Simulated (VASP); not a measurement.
# Si4Mo2C in VASP: notebook

Runs on Si4Mo2C. Level: PBE. Tasks: single point.

Program: VASP 6.6.1. These are calculated values, not measurements. Logs are shortened: lines on timing, memory, paths and dates and some standing lists are left out, and cuts for length are marked.

## Step 1: The cell of the first run

The cell holds a slab with vacuum, 7 atoms: a = 3.217 Å, b = 3.217 Å, c = 21.879 Å, α = 90.00°, β = 90.00°, γ = 90.00°.

## Step 2: Single point, PBE

Input file INCAR:

```
  PREC = Accurate
  ENCUT = 520
  EDIFF = 1E-6
  ISMEAR = 0
  SIGMA = 0.1
  LREAL = False
  LASPH = True
  NELM = 80
  ALGO = Normal
  ISIF = 2
  LWAVE = False
  LCHARG = True
  LDIPOL = True
  IDIPOL = 3
  DIPOL = 0.5 0.5 0.361
  GGA = PE
  LELF = True
  LVHAR = True
  LVACPOTAV = True
  NBANDS = 33
```

Input file KPOINTS:

```
regular mesh
0
Gamma
  8 8 1
```

Input file POSCAR:

```
Si4Mo2C
1.0
    3.2169717285      0.0000000000      0.0000000000
    0.0000000000      3.2169717285      0.0000000000
    0.0000000000      0.0000000000     21.8787970046
Si Mo C
4 2 1
Direct
    0.0000000000      0.0000000000      0.1828254085
    0.0000000000      0.0000000000      0.3015081460
    0.5000000000      0.5000000000      0.3593659936
    0.5000000000      0.5000000000      0.4743769505
    0.5000000000      0.5000000000      0.2421667772
    0.0000000000      0.0000000000      0.4192862006
    0.6250000000      0.7500000000      0.5459897385
```

Potentials or basis: VASP PAW PBE potentials, release 64 (Si, Mo_sv, C).

Launch:

```bash
$ cat potpaw_PBE.64/Si/POTCAR potpaw_PBE.64/Mo_sv/POTCAR potpaw_PBE.64/C/POTCAR > POTCAR
$ mpirun -np 1 vasp_std > vasp.out
```

OUTCAR:

```text
PREC = Accurate
   ENCUT = 520
   EDIFF = 1E-6
   ISMEAR = 0
   LREAL = False
   LASPH = True
   NELM = 80
   ISIF = 2
   GGA = PE

 ion  position               nearest neighbor table
   1  0.000  0.000  0.183-   2 2.60   5 2.62   5 2.62   5 2.62   5 2.62
   2  0.000  0.000  0.302-   6 2.58   1 2.60   3 2.60   3 2.60   3 2.60   3 2.60   5 2.62   5 2.62
                             5 2.62   5 2.62
   3  0.500  0.500  0.359-   4 2.52   5 2.56   2 2.60   2 2.60   2 2.60   2 2.60   6 2.63   6 2.63
                             6 2.63   6 2.63
   4  0.500  0.500  0.474-   7 1.81   3 2.52   6 2.57   6 2.57   6 2.57   6 2.57
   5  0.500  0.500  0.242-   3 2.56   1 2.62   1 2.62   1 2.62   1 2.62   2 2.62   2 2.62   2 2.62
                             2 2.62
   6  0.000  0.000  0.419-   4 2.57   4 2.57   4 2.57   4 2.57   2 2.58   3 2.63   3 2.63   3 2.63
                             3 2.63
   7  0.625  0.750  0.546-   4 1.81

  LATTYP: Found a simple tetragonal cell.
 ALAT       =     3.2169717285
 C/A-ratio  =     6.8010535532

  Lattice vectors:

 A1 = (   3.2169717285,   0.0000000000,   0.0000000000)
 A2 = (   0.0000000000,   3.2169717285,   0.0000000000)
 A3 = (   0.0000000000,   0.0000000000,  21.8787970046)

Analysis of symmetry for initial positions (statically):
=====================================================================
 Subroutine PRICEL returns:
 Original cell was already a primitive cell.

 Routine SETGRP: Setting up the symmetry group for a
 simple tetragonal supercell.

 Subroutine GETGRP returns: Found  1 space group operations
 (whereof  1 operations were pure point group operations)
 out of a pool of 16 trial point group operations.

The static configuration has the point symmetry C_1 .

Analysis of symmetry for dynamics (positions and initial velocities):
=====================================================================
 Subroutine PRICEL returns:
 Original cell was already a primitive cell.

 Routine SETGRP: Setting up the symmetry group for a
 simple tetragonal supercell.

 Subroutine GETGRP returns: Found  1 space group operations
 (whereof  1 operations were pure point group operations)
 out of a pool of 16 trial point group operations.

The dynamic configuration has the point symmetry C_1 .

 Subroutine INISYM returns: Found  1 space group operations
 (whereof  1 operations are pure point group operations),
 and found     1 'primitive' translations

----------------------------------------------------------------------------------------

                                     Primitive cell

  volume of cell :     226.4216

  direct lattice vectors                    reciprocal lattice vectors
[... 111 lines left out ...]
   EFERMI =   0.00;   METHOD = LEGACY
   ISMEAR =     0;   SIGMA  =   0.10  broadening in eV -4-tet -1-fermi 0-gaus
   EFERMI_NEDOS =   21; number of points for ismear=-14 and -15
   IALGO  =     38    algorithm
   IMIX   =      4    mixing-type and parameters
     AMIX     =   0.40;   BMIX     =  1.00
     AMIX_MAG =   1.60;   BMIX_MAG =  1.00
  volume/ion in A,a.u.               =      32.35       218.28
  Fermi-wavevector in a.u.,A,eV,Ry     =   0.976149  1.844653 12.964530  0.952866
  Thomas-Fermi vector in A             =   2.106744
   LORBIT       =      0    0 simple, 1 ext, 2 COOP (PROOUT), +10 PAW based schemes
   GGA     = PE    functional components
   LHFCALC =     F    Hartree Fock is set to
   AEXX    =    0.0000 exact exchange contribution
   IVDW    =     0    specifies the selected vdW correction
   LEPSILON=     F    determine dielectric tensor
   LRPA    =     F    only Hartree local field effects (RPA)
 non-spin polarized calculation
 Gauss-broadening in eV      SIGMA  =   0.10
  energy-cutoff  :      520.00
  volume of cell :      226.42
 maximum number of plane-waves:      6156
   NGX = 11   NGY = 11   NGZ = 81

 dipolmoment           0.000000      0.000000     -0.000229 electrons x Angstroem

 number of electron      48.0000006 magnetization

 dipolmoment           0.000000      0.000000      0.147298 electrons x Angstroem

 Free energy of the ion-electron system (eV)
  ---------------------------------------------------
  ext. energy  EPLUGINS =         0.00000000
  ---------------------------------------------------
  free energy    TOTEN  =       -48.47719975 eV

  energy without entropy =      -48.45869224  energy(sigma->0) =      -48.46794599

 E-fermi :   0.9236     XC(G=0):  -5.8585

 val. band max:        0.9093565459   @ k =  -0.1250   0.5000   0.0000
 cond. band min:       0.9620621175   @ k =  -0.3750   0.5000   0.0000
 fundamental gap:      0.0527055716
 Fermi energy:         0.9235894108

 k-point     1 :       0.0000    0.0000    0.0000
  band No.  band energies     occupation
      1     -59.5590      2.00000
      2     -59.5398      2.00000
      3     -33.6965      2.00000
      4     -33.6842      2.00000
      5     -33.6692      2.00000
      6     -33.6291      2.00000
[... 853 lines left out ...]
     32       4.8810      0.00000
     33       5.4535      0.00000

 [... further k-points ...]

------------------------ aborting loop because EDIFF is reached ----------------------------------------

  FORCE on cell =-STRESS in cart. coord.  units (eV):
  Direction    XX          YY          ZZ          XY          YZ          ZX
  --------------------------------------------------------------------------------------
  -------------------------------------------------------------------------------------
  Total       -1.4980396     -0.7143022     -0.0683172      0.2364501      1.6091230     -0.1035933
  in kB      -10.6002459     -5.0544586     -0.4834179      1.6731398     11.3862812     -0.7330340
  external PRESSURE =      -5.3793741 kB  Pullay stress =       0.0000000 kB

 VOLUME and BASIS-vectors are now :
 -----------------------------------------------------------------------------
  energy-cutoff  :      520.00
  volume of cell :      226.42
      direct lattice vectors                 reciprocal lattice vectors
     3.216971728  0.000000000  0.000000000     0.310851349  0.000000000  0.000000000
     0.000000000  3.216971728  0.000000000     0.000000000  0.310851349  0.000000000
     0.000000000  0.000000000 21.878797005     0.000000000  0.000000000  0.045706352

 POSITION                                       TOTAL-FORCE (eV/Angst)
 -----------------------------------------------------------------------------------
      0.00000      0.00000      4.00000        -0.002492     -0.013476      0.575011
      0.00000      0.00000      6.59664         0.009003      0.024788     -0.390392
      1.60849      1.60849      7.86250        -0.030032     -0.064301     -0.140036
      1.60849      1.60849     10.37880        -0.360546     -0.991654      0.393526
      1.60849      1.60849      5.29832         0.011771      0.025374     -0.312390
      0.00000      0.00000      9.17348         0.246921      0.004681     -0.142957
      2.01061      2.41273     11.94560         0.125375      1.014587      0.017237
 -----------------------------------------------------------------------------------
    total drift:                               -0.000045     -0.000056      0.000154

  FREE ENERGIE OF THE ION-ELECTRON SYSTEM (eV)
  ---------------------------------------------------
  free  energy   TOTEN  =       -48.4771997513 eV

  energy  without entropy=      -48.4586922382  energy(sigma->0) =      -48.46794599

 vacuum level on the upper side and lower side of the slab         8.088         5.513
```

OSZICAR:

```text
N       E                     dE             d eps       ncg     rms          rms(c)
DAV:   1     0.322570156049E+03    0.32257E+03   -0.25245E+04  2756   0.123E+03
DAV:   2    -0.346584721439E+02   -0.35723E+03   -0.34506E+03  2801   0.302E+02
DAV:   3    -0.507138555524E+02   -0.16055E+02   -0.15199E+02  2863   0.562E+01
[... 23 lines left out ...]
DAV:  27    -0.484771905614E+02   -0.51308E-05   -0.50182E-07  1812   0.322E-03    0.148E-03
DAV:  28    -0.484771940079E+02   -0.34465E-05   -0.17619E-07  1651   0.168E-03    0.153E-03
DAV:  29    -0.484771966041E+02   -0.25962E-05   -0.10158E-07  1602   0.139E-03    0.863E-04
DAV:  30    -0.484771987852E+02   -0.21811E-05   -0.84257E-08  1492   0.131E-03    0.602E-04
DAV:  31    -0.484771997513E+02   -0.96608E-06   -0.43825E-08  1565   0.723E-04
   1 F= -.48477200E+02 E0= -.48467946E+02  d E =-.185075E-01
```

Run time: 5.1 min. Hardware: 1 thread of Intel Xeon 6975P-C (Granite Rapids), shared host; peak memory 0.43 GiB.

What came out:

| Item | Value |
| --- | --- |
| Free energy | -48.4772 eV |
| Largest force | 1.126 eV/Å |
| Band gap on the k mesh | zero (bands 24 and 25 overlap by 0.78 eV) |

Forces on the atoms (eV/Å):
```
Si  -0.002 -0.013  0.575
Si   0.009  0.025 -0.390
Si  -0.030 -0.064 -0.140
Si  -0.361 -0.992  0.394
Mo   0.012  0.025 -0.312
Mo   0.247  0.005 -0.143
C    0.125  1.015  0.017
```

## Step 3: Single point, PBE

Input file INCAR:

```
  PREC = Accurate
  ENCUT = 520
  EDIFF = 1E-7
  ISMEAR = 0
  SIGMA = 0.1
  LREAL = False
  LASPH = True
  NELM = 60
  ALGO = Normal
  ISIF = 2
  LWAVE = False
  LCHARG = True
  LDIPOL = True
  IDIPOL = 3
  DIPOL = 0.5 0.5 0.356
  GGA = PE
  LELF = True
  LVHAR = True
  LVACPOTAV = True
  NBANDS = 33
```

Input file KPOINTS:

```
Automatic mesh
0
Gamma
  8 8 1
```

POSCAR, as its differences from that of step 2:

```diff
@@ -14,2 +14,2 @@
     0.0000000000      0.0000000000      0.4192862006
-    0.6250000000      0.7500000000      0.5459897385
+    0.7500000000      0.8750000000      0.5154026284
```

Potentials or basis: VASP PAW PBE potentials, release 64 (Si, Mo_sv, C).

Launch:

```bash
$ cat potpaw_PBE.64/Si/POTCAR potpaw_PBE.64/Mo_sv/POTCAR potpaw_PBE.64/C/POTCAR > POTCAR
$ mpirun -np 1 vasp_std > vasp.out
```

OUTCAR:

```text
PREC = Accurate
   ENCUT = 520
   EDIFF = 1E-7
   ISMEAR = 0
   LREAL = False
   LASPH = True
   NELM = 60
   ISIF = 2
   GGA = PE

 ion  position               nearest neighbor table
   1  0.000  0.000  0.183-   2 2.60   5 2.62   5 2.62   5 2.62   5 2.62
   2  0.000  0.000  0.302-   6 2.58   1 2.60   3 2.60   3 2.60   3 2.60   3 2.60   5 2.62   5 2.62
                             5 2.62   5 2.62
   3  0.500  0.500  0.359-   4 2.52   5 2.56   2 2.60   2 2.60   2 2.60   2 2.60   6 2.63   6 2.63
                             6 2.63   6 2.63
   4  0.500  0.500  0.474-   7 1.71   7 2.34   3 2.52   6 2.57   6 2.57   6 2.57   6 2.57
   5  0.500  0.500  0.242-   3 2.56   1 2.62   1 2.62   1 2.62   1 2.62   2 2.62   2 2.62   2 2.62
                             2 2.62
   6  0.000  0.000  0.419-   7 2.29   4 2.57   4 2.57   4 2.57   4 2.57   2 2.58   3 2.63   3 2.63
                             3 2.63   3 2.63
   7  0.750  0.875  0.515-   4 1.71   6 2.29   4 2.34

  LATTYP: Found a simple tetragonal cell.
 ALAT       =     3.2169717285
 C/A-ratio  =     6.8010535532

  Lattice vectors:

 A1 = (   3.2169717285,   0.0000000000,   0.0000000000)
 A2 = (   0.0000000000,   3.2169717285,   0.0000000000)
 A3 = (   0.0000000000,   0.0000000000,  21.8787970046)

Analysis of symmetry for initial positions (statically):
=====================================================================
 Subroutine PRICEL returns:
 Original cell was already a primitive cell.

 Routine SETGRP: Setting up the symmetry group for a
 simple tetragonal supercell.

 Subroutine GETGRP returns: Found  1 space group operations
 (whereof  1 operations were pure point group operations)
 out of a pool of 16 trial point group operations.

The static configuration has the point symmetry C_1 .

Analysis of symmetry for dynamics (positions and initial velocities):
=====================================================================
 Subroutine PRICEL returns:
 Original cell was already a primitive cell.

 Routine SETGRP: Setting up the symmetry group for a
 simple tetragonal supercell.

 Subroutine GETGRP returns: Found  1 space group operations
 (whereof  1 operations were pure point group operations)
 out of a pool of 16 trial point group operations.

The dynamic configuration has the point symmetry C_1 .

[... 144 lines left out ...]
   NGX = 11   NGY = 11   NGZ = 81

 dipolmoment           0.000000      0.000000     -0.027634 electrons x Angstroem

 number of electron      48.0000006 magnetization

 dipolmoment           0.000000      0.000000      0.111251 electrons x Angstroem

 Free energy of the ion-electron system (eV)
  ---------------------------------------------------
  ext. energy  EPLUGINS =         0.00000000
  ---------------------------------------------------
  free energy    TOTEN  =       -49.49773580 eV

  energy without entropy =      -49.48273194  energy(sigma->0) =      -49.49023387

 E-fermi :   1.2066     XC(G=0):  -5.6835

 val. band max:        1.1769707496   @ k =   0.5000   0.1250   0.0000
 cond. band min:       1.2361236218   @ k =   0.3750   0.0000   0.0000
 fundamental gap:      0.0591528722
 Fermi energy:         1.2065956236

 k-point     1 :       0.0000    0.0000    0.0000
  band No.  band energies     occupation
      1     -59.6708      2.00000
      2     -59.3677      2.00000
      3     -33.8429      2.00000
      4     -33.8338      2.00000
      5     -33.6827      2.00000
      6     -33.5215      2.00000
[... 853 lines left out ...]
     32       5.3235      0.00000
     33       5.7733      0.00000

 [... further k-points ...]

------------------------ aborting loop because EDIFF is reached ----------------------------------------

  FORCE on cell =-STRESS in cart. coord.  units (eV):
  Direction    XX          YY          ZZ          XY          YZ          ZX
  --------------------------------------------------------------------------------------
  -------------------------------------------------------------------------------------
  Total        1.2498899      2.7002538      1.2156583      2.4523969      4.7463777     -1.1802473
  in kB        8.8443195     19.1072083      8.6020939     17.3533538     33.5857423     -8.3515226
  external PRESSURE =      12.1845406 kB  Pullay stress =       0.0000000 kB

 VOLUME and BASIS-vectors are now :
 -----------------------------------------------------------------------------
  energy-cutoff  :      520.00
  volume of cell :      226.42
      direct lattice vectors                 reciprocal lattice vectors
     3.216971728  0.000000000  0.000000000     0.310851349  0.000000000  0.000000000
     0.000000000  3.216971728  0.000000000     0.000000000  0.310851349  0.000000000
     0.000000000  0.000000000 21.878797005     0.000000000  0.000000000  0.045706352

 POSITION                                       TOTAL-FORCE (eV/Angst)
 -----------------------------------------------------------------------------------
      0.00000      0.00000      4.00000         0.028497     -0.021186      0.577080
      0.00000      0.00000      6.59664        -0.030658      0.015263     -0.811403
      1.60849      1.60849      7.86250        -0.012259      0.007631     -0.532895
      1.60849      1.60849     10.37880        -1.191747     -3.680092      0.735660
      1.60849      1.60849      5.29832        -0.025249     -0.024960     -0.129959
      0.00000      0.00000      9.17348         1.131096     -0.588530      0.141537
      2.41273      2.81485     11.27639         0.100319      4.291873      0.019981
 -----------------------------------------------------------------------------------
    total drift:                               -0.000022     -0.000028      0.000265

  FREE ENERGIE OF THE ION-ELECTRON SYSTEM (eV)
  ---------------------------------------------------
  free  energy   TOTEN  =       -49.4977358022 eV

  energy  without entropy=      -49.4827319355  energy(sigma->0) =      -49.49023387

 vacuum level on the upper side and lower side of the slab         7.644         5.699
```

stdout:

```text
POSCAR found type information on POSCAR SiMoC
 POSCAR found :  3 types and       7 ions
 scaLAPACK will be used
 LDA part: xc-table for (Slater+PW92), standard interpolation
 POSCAR, INCAR and KPOINTS ok, starting setup
 FFT: planning ... GRIDC
 FFT: planning ... GRID_SOFT
 FFT: planning ... GRID
 WAVECAR not read
 entering main loop
 -----------------------------------------------------------------------------
|                                                                             |
|           W    W    AA    RRRRR   N    N  II  N    N   GGGG   !!!           |
|           W    W   A  A   R    R  NN   N  II  NN   N  G    G  !!!           |
|           W    W  A    A  R    R  N N  N  II  N N  N  G       !!!           |
|           W WW W  AAAAAA  RRRRR   N  N N  II  N  N N  G  GGG   !            |
|           WW  WW  A    A  R   R   N   NN  II  N   NN  G    G                |
|           W    W  A    A  R    R  N    N  II  N    N   GGGG   !!!           |
|                                                                             |
|     Did not find any points to average over, which means that no vacuum     |
|     field-free region was found. Please increase the size of  your cell     |
|     in the dimension of the dipole correction to obtain accurate            |
|     workfunction values.                                                    |
|                                                                             |
 -----------------------------------------------------------------------------
```

It took 5.1 min on 1 thread of Intel Xeon 6975P-C (Granite Rapids), shared host; peak memory 0.44 GiB.

What came out:

```
Free energy            : -49.4977 eV
Largest force          : 4.293 eV/Å
Band gap on the k mesh : zero (bands 24 and 25 overlap by 0.52 eV)
```

Forces on the atoms (eV/Å):
```
Si   0.028 -0.021  0.577
Si  -0.031  0.015 -0.811
Si  -0.012  0.008 -0.533
Si  -1.192 -3.680  0.736
Mo  -0.025 -0.025 -0.130
Mo   1.131 -0.589  0.142
C    0.100  4.292  0.020
```

## Step 4: Single point, PBE

Input file INCAR:

```
  ALGO = Normal
  DIPOL = 0.5 0.5 0.358
  EDIFF = 1E-6
  ENCUT = 520
  GGA = PE
  IDIPOL = 3
  ISIF = 2
  ISMEAR = 0
  LASPH = T
  LCHARG = F
  LDIPOL = T
  LREAL = F
  LWAVE = F
  NBANDS = 33
  NELM = 60
  PREC = Accurate
  SIGMA = 0.1
```

Input file KPOINTS:

```
k-points
0
Gamma
  8 8 1
```

POSCAR, as its differences from that of step 3:

```diff
@@ -14,2 +14,2 @@
     0.0000000000      0.0000000000      0.4192862006
-    0.7500000000      0.8750000000      0.5154026284
+    0.6250000000      0.8750000000      0.5249154243
```

Launch:

```bash
$ cat potpaw_PBE.64/Si/POTCAR potpaw_PBE.64/Mo_sv/POTCAR potpaw_PBE.64/C/POTCAR > POTCAR
$ mpirun -np 1 vasp_std > vasp.out
```

It took 5.1 min on 1 thread of Intel Xeon 6975P-C (Granite Rapids), shared host; peak memory 0.43 GiB.

It converged, with:

| Quantity | Value |
| --- | --- |
| Free energy | -49.4776 eV |
| Largest force | 5.150 eV/Å |
| Band gap on the k mesh | zero (bands 24 and 25 overlap by 0.61 eV) |

Forces on the atoms (eV/Å):
```
Si   0.017 -0.023  0.590
Si  -0.028  0.021 -0.610
Si  -0.002  0.022 -0.248
Si  -0.673 -4.685  0.126
Mo  -0.012  0.001 -0.196
Mo   0.650 -0.486  0.325
C    0.047  5.150  0.012
```

Levels at points of the mesh, in eV from the Fermi level:
| k point | band 21 | band 22 | band 23 | band 24 | band 25 | band 26 | band 27 | band 28 |
| --- | --- | --- | --- | --- | --- | --- | --- | --- |
| (0.00, 0.00, 0.00) | -1.08 | -0.24 | 0.23 | 0.41 | 0.68 | 0.87 | 1.18 | 1.53 |
| (0.50, 0.00, 0.00) | -1.76 | -0.66 | -0.26 | -0.21 | -0.09 | 0.68 | 1.95 | 2.42 |
| (0.00, 0.50, 0.00) | -1.76 | -0.89 | -0.63 | -0.21 | -0.21 | 1.31 | 2.20 | 2.40 |
| (0.50, 0.50, 0.00) | -1.90 | -1.64 | -1.55 | -0.85 | 0.62 | 1.72 | 2.19 | 2.40 |

## Step 5: Summary

```tsv
cell	gap on the mesh (eV)	largest force (eV/Å)
as given, atomic positions A	none	1.13
as given, atomic positions B	none	4.29
as given, atomic positions C	none	5.15
```

Alike in all rows: task single point; level PBE; potentials or basis VASP PAW PBE potentials, release 64 (Si, Mo_sv, C); no spin polarisation; k mesh 8 × 8 × 1; cutoff (eV) 520; smearing gaussian 0.1 eV.

Absolute energies hang on the potentials; compare differences alone.

The gap in the log of VASP goes by the Fermi energy; the results here count the filled bands.